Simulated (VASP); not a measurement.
Set up this calculation in VASP 6.6.1, as the native input.

```
Task                   : single point
Functional             : PBE
Potentials or basis    : VASP PAW PBE potentials, release 64 (In_d, Ga_d, P)
Cutoff                 : 520 eV
k mesh                 : 10 × 10 × 4
Occupations            : gaussian, width 0.1 eV
Spin                   : no spin polarisation
Dipole correction      : no
Further INCAR settings : ALGO = Fast; EDIFF = 1e-06; NBANDS = 46
```

The structure of InGa3P4 lies in POSCAR:

```
InGa3P4
1.0
    3.7300882880      0.0000000000      0.0000000000
    0.0000000000      3.7300882880      0.0000000000
    0.0000000000      0.0000000000     10.5242015288
In Ga P
1 3 4
Direct
    0.5000000000      0.5000000000      0.5000000000
    0.0000000000      0.0000000000      0.7553832196
    0.0000000000      0.0000000000      0.2446167804
    0.5000000000      0.5000000000      0.0000000000
    0.0000000000      0.0000000000      0.5000000000
    0.5000000000      0.5000000000      0.2371153909
    0.0000000000      0.0000000000      0.0000000000
    0.5000000000      0.5000000000      0.7628846091
```

The input as run:

INCAR

```
SYSTEM = InGa3P4
PREC     = Accurate       ! precision mode
ENCUT    = 520            ! plane-wave cutoff, eV
EDIFF    = 1E-6           ! SCF threshold, eV
ISMEAR   = 0              ! smearing method
SIGMA    = 0.1            ! smearing width, eV
LREAL    = .False.        ! projectors in reciprocal space
LASPH    = .True.         ! aspherical terms in the spheres
NELM     = 80             ! most SCF steps
ALGO     = Fast           ! electronic algorithm
ISIF     = 2              ! what is computed and relaxed
LWAVE    = .False.        ! write WAVECAR
LCHARG   = .False.        ! write CHGCAR
GGA      = PE             ! functional
NBANDS   = 46             ! bands
```

KPOINTS

```
Automatic mesh
0
Gamma
  10 10 4
  0 0 0
```

Potentials or basis: VASP PAW PBE potentials, release 64 (In_d, Ga_d, P).

Command:

```console
$ cat potpaw_PBE.64/In_d/POTCAR potpaw_PBE.64/Ga_d/POTCAR potpaw_PBE.64/P/POTCAR > POTCAR
$ mpirun -np 1 vasp_std > vasp.out
```

It gave:

- Pressure: 0.3 GPa
- Largest force: 0.004 eV/Å
- Band gap on the k mesh: zero (bands 36 and 37 overlap by 2.87 eV)

Caveat: spin-orbit coupling is left out, which moves the levels of the heavy elements.

It took 11 min on 1 thread of Oxide Virtual Turin-like Processor, on a shared host, peak memory 0.45 GiB.
